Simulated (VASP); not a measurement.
# Sr in VASP: notebook, part 2 of 2

VASP 6.6.1. Earlier steps stand in the parts before.

### Step 4. Electric field gradients, PBE (z stretched by +1.5 % at fixed volume)

Contents of INCAR:

```
SYSTEM = Sr
PREC = Accurate
ENCUT = 520
EDIFF = 1E-8
ISMEAR = -1
SIGMA = 0.08
LREAL = .False.
LASPH = .True.
NELM = 100
ALGO = Normal
ISIF = 2
LWAVE = .False.
LCHARG = .False.
GGA = PE
LEFG = .True.
NBANDS = 17
```

Contents of KPOINTS:

```
Automatic mesh
0
Gamma
  11 11 11
  0 0 0
```

Contents of POSCAR:

```
Sr
1.0
    0.0000000000      4.7734551148      4.8812596137
    4.7734551148      0.0000000000      4.8812596137
    4.7734551148      4.7734551148      0.0000000000
Sr
2
Direct
    0.0000000000      0.0000000000      0.0000000000
    0.2500000000      0.2500000000      0.2500000000
```

Potentials or basis: VASP PAW PBE potentials, release 64 (Sr_sv).

Started as:

```
$ cat potpaw_PBE.64/Sr_sv/POTCAR > POTCAR
$ mpirun -np 1 vasp_std > vasp.out
```

OUTCAR:

```text
SYSTEM = Sr
   PREC = Accurate
   ENCUT = 520
   EDIFF = 1E-8
   ISMEAR = -1
   LREAL = .False.
   LASPH = .True.
   NELM = 100
   ISIF = 2
   GGA = PE

 ion  position               nearest neighbor table
   1  0.000  0.000  0.000-   2 4.17   2 4.17   2 4.17   2 4.17
   2  0.250  0.250  0.250-   1 4.17   1 4.17   1 4.17   1 4.17

  LATTYP: Found a body centered tetragonal cell.
 ALAT       =     6.7506849627
 C/A-ratio  =     1.4461523951

  Lattice vectors:

 A1 = (  -4.7734551148,   0.0000000000,   4.8812596137)
 A2 = (   4.7734551148,   0.0000000000,   4.8812596137)
[... 695 lines left out ...]
  free  energy   TOTEN  =        -1.4004180491 eV

  energy  without entropy=       -1.3280751708  energy(sigma->0) =       -1.36424661

 Electric field gradients (V/A^2)
---------------------------------------------------------------------
 ion       V_xx      V_yy      V_zz      V_xy      V_xz      V_yz
---------------------------------------------------------------------
   1       0.654     0.654    -1.309    -0.000     0.000     0.000
   2       0.654     0.654    -1.309    -0.000     0.000     0.000
---------------------------------------------------------------------

 Electric field gradients after diagonalization (V/A^2)
 (convention: |V_zz| > |V_xx| > |V_yy|)
----------------------------------------------------------------------
 ion       V_xx      V_yy      V_zz     asymmetry (V_yy - V_xx)/ V_zz
----------------------------------------------------------------------
   1       0.654     0.654    -1.309       0.000
   2       0.654     0.654    -1.309       0.000
----------------------------------------------------------------------

           NMR quadrupolar parameters

 Cq : quadrupolar parameter    Cq=e*Q*V_zz/h
 eta: asymmetry parameters     (V_yy - V_xx)/ V_zz
 Q  : nuclear electric quadrupole moment in mb (millibarn)
----------------------------------------------------------------------
 ion       Cq(MHz)       eta       Q (mb)
----------------------------------------------------------------------
   1      -0.003       0.000       1.000
   2      -0.003       0.000       1.000
----------------------------------------------------------------------
```

Wall time 6.1 min (1 thread of Intel Xeon Platinum 8488C (Sapphire Rapids), shared host); peak memory 0.62 GiB.

Results:

| Property | Result |
| --- | --- |
| Free energy | -1.4004 eV |
| Pressure | 0.0 GPa |
| Band gap on the k mesh | zero (band 10 reaches 0.33 eV, above the bottom of band 11 at -0.40 eV) |

Electric field gradients, principal values (V/Å²):
| atom | least | middle | greatest (by size) |
| --- | --- | --- | --- |
| 1 Sr | 0.654 | 0.654 | -1.309 |
| 2 Sr | 0.654 | 0.654 | -1.309 |

Caveat: without QUAD_EFG the Cq values of the log hold for a quadrupole moment of 1 mb, not for the nuclei.

### Step 5. Electric field gradients, PBE

Contents of INCAR:

```
SYSTEM = Sr
PREC = Accurate
ENCUT = 520
EDIFF = 1E-8
ISMEAR = -1
SIGMA = 0.08
LREAL = .FALSE.
LASPH = .TRUE.
NELM = 100
ALGO = Normal
ISIF = 2
LWAVE = .FALSE.
LCHARG = .FALSE.
GGA = PE
LEFG = .TRUE.
NBANDS = 17
```

Contents of KPOINTS:

```
Automatic mesh
0
G
  8 8 8
  0 0 0
```

Contents of POSCAR:

```
Sr
1.0
    0.0000000000      4.8091227721      4.8091227721
    4.8091227721      0.0000000000      4.8091227721
    4.8091227721      4.8091227721      0.0000000000
Sr
2
Direct
    0.0000000000      0.0000000000      0.0000000000
    0.2500000000      0.2500000000      0.2500000000
```

Potentials or basis: VASP PAW PBE potentials, release 64 (Sr_sv).

Started as:

```
$ cat potpaw_PBE.64/Sr_sv/POTCAR > POTCAR
$ mpirun -np 1 vasp_std > vasp.out
```

OUTCAR:

```text
SYSTEM = Sr
   PREC = Accurate
   ENCUT = 520
   EDIFF = 1E-8
   ISMEAR = -1
   LREAL = .FALSE.
   LASPH = .TRUE.
   NELM = 100
   ISIF = 2
   GGA = PE

 ion  position               nearest neighbor table
   1  0.000  0.000  0.000-   2 4.16   2 4.16   2 4.16   2 4.16
   2  0.250  0.250  0.250-   1 4.16   1 4.16   1 4.16   1 4.16

  LATTYP: Found a face centered cubic cell.
 ALAT       =     9.6182455442

  Lattice vectors:

 A1 = (   0.0000000000,   4.8091227721,   4.8091227721)
 A2 = (   4.8091227721,   0.0000000000,   4.8091227721)
[... 694 lines left out ...]
  ---------------------------------------------------
  free  energy   TOTEN  =        -1.3997325303 eV

  energy  without entropy=       -1.3276324442  energy(sigma->0) =       -1.36368249

 Electric field gradients (V/A^2)
---------------------------------------------------------------------
 ion       V_xx      V_yy      V_zz      V_xy      V_xz      V_yz
---------------------------------------------------------------------
   1      -0.000    -0.000     0.000     0.000     0.000     0.000
   2      -0.000    -0.000     0.000     0.000     0.000     0.000
---------------------------------------------------------------------

 Electric field gradients after diagonalization (V/A^2)
 (convention: |V_zz| > |V_xx| > |V_yy|)
----------------------------------------------------------------------
 ion       V_xx      V_yy      V_zz     asymmetry (V_yy - V_xx)/ V_zz
----------------------------------------------------------------------
   1      -0.000    -0.000     0.000       0.000
   2      -0.000    -0.000     0.000       0.000
----------------------------------------------------------------------

           NMR quadrupolar parameters

 Cq : quadrupolar parameter    Cq=e*Q*V_zz/h
 eta: asymmetry parameters     (V_yy - V_xx)/ V_zz
 Q  : nuclear electric quadrupole moment in mb (millibarn)
----------------------------------------------------------------------
 ion       Cq(MHz)       eta       Q (mb)
----------------------------------------------------------------------
   1       0.000       0.000       1.000
   2       0.000       0.000       1.000
----------------------------------------------------------------------
```

OSZICAR:

```text
N       E                     dE             d eps       ncg     rms          rms(c)
DAV:   1     0.126352991587E+03    0.12635E+03   -0.80863E+03   994   0.905E+02
DAV:   2     0.881712499779E+01   -0.11754E+03   -0.11612E+03  1312   0.215E+02
DAV:   3    -0.737483009524E+00   -0.95546E+01   -0.95229E+01  1686   0.470E+01
DAV:   4    -0.134752614657E+01   -0.61004E+00   -0.60834E+00  1380   0.948E+00
DAV:   5    -0.136887208156E+01   -0.21346E-01   -0.21330E-01  1536   0.141E+00    0.112E+01
DAV:   6    -0.138428727511E+01   -0.15415E-01   -0.12975E-02  1348   0.896E-01    0.632E+00
DAV:   7    -0.139798846795E+01   -0.13701E-01   -0.19452E-02  1047   0.110E+00    0.288E-01
DAV:   8    -0.139944729638E+01   -0.14588E-02   -0.28489E-03  1578   0.239E-01    0.479E-02
DAV:   9    -0.139958882129E+01   -0.14152E-03   -0.10188E-04  1350   0.427E-02    0.281E-02
DAV:  10    -0.139972994958E+01   -0.14113E-03   -0.20019E-04  1056   0.467E-02    0.770E-03
DAV:  11    -0.139973115371E+01   -0.12041E-05   -0.75157E-06  1485   0.707E-03    0.382E-03
DAV:  12    -0.139973216486E+01   -0.10112E-05   -0.42536E-06  1475   0.522E-03    0.277E-03
DAV:  13    -0.139973217295E+01   -0.80850E-08   -0.27315E-07  1245   0.104E-03    0.554E-04
DAV:  14    -0.139973251765E+01   -0.34470E-06   -0.74285E-08  1539   0.774E-04    0.369E-04
DAV:  15    -0.139973252900E+01   -0.11358E-07   -0.17660E-09   551   0.278E-04    0.169E-04
DAV:  16    -0.139973253033E+01   -0.13272E-08   -0.97135E-10   522   0.194E-04
   1 F= -.13997325E+01 E0= -.13636825E+01  d E =-.721001E-01
```

Wall time 99 s (1 thread of Intel Xeon Platinum 8488C (Sapphire Rapids), shared host); peak memory 0.44 GiB.

What came out:

| Quantity | Value |
| --- | --- |
| Free energy | -1.3997 eV |
| Pressure | 0.0 GPa |
| Band gap on the k mesh | zero (band 10 reaches 0.33 eV, above the bottom of band 11 at -0.38 eV) |

Levels at points of the mesh, in eV from the Fermi level:
```csv
k point,band 8,band 9,band 10,band 11,band 12,band 13
"(0.00, 0.00, 0.00)",-19.57,-2.66,0.64,0.64,0.64,0.87
"(0.50, 0.00, 0.00)",-19.56,-1.79,-0.74,0.65,0.73,0.73
"(0.50, 0.50, 0.00)",-19.56,-1.07,-1.07,0.20,0.20,0.77
```

Caveat: without QUAD_EFG the Cq values of the log hold for a quadrupole moment of 1 mb, not for the nuclei.

### Step 6. Summary

| task | cell | k mesh | k mesh for the DOS | occupations for the DOS | gap on the mesh (eV) | pressure (GPa) |
| --- | --- | --- | --- | --- | --- | --- |
| density of states | a = 6.801 Å, angles 60.0°, 2 atoms | 11 × 11 × 11 | 17 × 17 × 17 | tetrahedron | - | - |
| electric field gradients | a = 6.709 Å, angles 60.0°, 2 atoms | 11 × 11 × 11 | - | - | none | 0.1 |
| electric field gradients | a = 6.827, b = 6.827, c = 6.751 Å, angles 60.4, 60.4, 59.3°, 2 atoms | 11 × 11 × 11 | - | - | none | 0.0 |
| electric field gradients | a = 6.801 Å, angles 60.0°, 2 atoms | 8 × 8 × 8 | - | - | none | 0.0 |

Alike in all rows: level PBE; potentials or basis VASP PAW PBE potentials, release 64 (Sr_sv); no spin polarisation; cutoff (eV) 520; smearing fermi-dirac 0.08 eV.

Caveats: tetrahedron occupations give inexact forces and stress in metals (some runs).

Absolute energies hang on the potentials; compare differences alone.
